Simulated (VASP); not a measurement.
Input of a VASP 6.6.1 run:

File INCAR:

```
SYSTEM = NiRu
PREC = Accurate ; ENCUT = 520
EDIFF = 1E-7 ; ISMEAR = 0
SIGMA = 0.1 ; LREAL = .FALSE.
LASPH = .TRUE. ; NELM = 150
ALGO = Normal ; ISIF = 2
LWAVE = .FALSE. ; LCHARG = .FALSE.
ISPIN = 2 ; MAGMOM = 1 -1 0 0
LORBIT = 11 ; LMAXMIX = 4
GGA = PE ; NBANDS = 36
```

Contents of KPOINTS:

```
Automatic mesh
0
G
  16 16 6
  0 0 0
```

POSCAR

```
NiRu
1.0
    2.5967929164      0.0000000000      0.0000000000
    0.0000000000      2.5967929164      0.0000000000
    0.0000000000      0.0000000000      7.3530210452
Ni Ru
2 2
Direct
    1.0000000000      0.0000000000      0.0000000000
    1.0000000000      0.0000000000      0.5000000000
    0.5000000000      0.5000000000      0.2500000000
    0.5000000000      0.5000000000      0.7500000000
```

Potentials or basis: VASP PAW PBE potentials, release 64 (Ni, Ru_pv).

The run is started by

```sh
$ cat potpaw_PBE.64/Ni/POTCAR potpaw_PBE.64/Ru_pv/POTCAR > POTCAR
$ mpirun -np 1 vasp_std > vasp.out
```

Problem. Predict the pressure.

Solution. -0.2 GPa.

Problem. Predict the net moment.

Solution. 0.00 μB per cell.

Problem. Predict the band gap on the k mesh.

Solution. Zero (filled and empty bands overlap).

Stress tensor (GPa, compression positive):
```
-0.20  0.00  0.00
 0.00 -0.20  0.00
 0.00  0.00 -0.05
```

Caveat: the moments typed at the start vanished in this run.

Run time: the PBE single point behind this (4 atoms in its input) needed 15 min (wall time) on one MPI rank of virtual AMD Turin. The host was shared, so the time is rough.
